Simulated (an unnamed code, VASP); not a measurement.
One calculation of AlC2, two programs

```
Al C
1.0
    -1.36420    1.36420    4.43874
     1.36420   -1.36420    4.43874
     1.36420    1.36420   -4.43874
Al C
1 2
Direct
  0.00000 0.00000 0.00000
  0.34000 0.34000 0.00000
  0.66000 0.66000 0.00000
```

Alike in both runs: task single point; functional PBE; k mesh 10 × 10 × 10; occupations gaussian, width 0.1 eV; no spin polarisation.

|  | VASP | unnamed code |
| --- | --- | --- |
| version | VASP 6.6.1 | unnamed code |
| potentials or method | VASP PAW PBE potentials, release 64 (Al, C) | scalar-relativistic, plane waves, PAW |
| plane-wave cutoff (eV) | 520 | 420 |
| valence electrons in the cell | 11 | 11 |

|  | VASP | unnamed code | unnamed code less VASP |
| --- | --- | --- | --- |
| gap on the k mesh at the Fermi level (eV) | none | none | - |
| pressure (GPa) | -19.5 | -19.5 | 0.00 |
| traceless stress, the component that is largest in VASP (GPa) | -12.11 | -12.15 | -0.038 |
| rms of the force components (eV/Å) | 0.379 | 0.379 | +0.0004 |

Atom by atom the forces differ by 0.000 eV/Å (rms over components). A gap of «none» marks a metal or a gap that the smearing closes.

Time and hardware:

- unnamed code: 2.7 s of wall time on 1 thread of an Arm Neoverse V1, started by `dft run input.yaml --threads 1 --pin off --max-ram 2560MiB --backend cpu --events-out ev --progress --plain --runs-dir out`.

Each time is that of a single run on a host shared with other jobs, which can slow it. A time includes anything else that the run computed. The unnamed code was a development build.
